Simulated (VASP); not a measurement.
CO2, 6 atoms in the cell. The structure is tetragonal, space group I-42d (No. 122). The conventional cell has a = 3.918 Å, b = 3.918 Å, c = 5.937 Å, α = 90.00°, β = 90.00°, γ = 90.00°. C (site symmetry -4) has 4 O at 1.39 Å within 1.9 Å. Within 1.9 Å of O (site symmetry 2) lie 2 C at 1.39 Å. 

```yaml
Program: VASP 6.6.1
Task: single point
Functional: PBEsol
Potentials_or_basis: VASP PAW PBE potentials, release 64 (C_h, O_h)
Cutoff: 1340 eV
k_mesh: 8 × 8 × 8
Occupations: gaussian, width 0.02 eV
Spin: no spin polarisation
Dipole_correction: no
Further_INCAR_settings: ALGO = Normal; EDIFF = 1e-06; NBANDS = 25
```

Potentials or basis: VASP PAW PBE potentials, release 64 (C_h, O_h).

Command:

```bash
$ cat potpaw_PBE.64/C_h/POTCAR potpaw_PBE.64/O_h/POTCAR > POTCAR
$ mpirun -np 1 vasp_std > vasp.out
```

Hardware: 1 thread of Intel(R) Xeon(R) 6975P-C (Granite Rapids), on a shared host.

Task: How long does it take, and how much memory?

Result: Wall time 2.2 min on 1 thread of Intel(R) Xeon(R) 6975P-C (Granite Rapids), on a shared host, peak memory 0.44 GiB. Counts: scf iterations 13, k points 59.
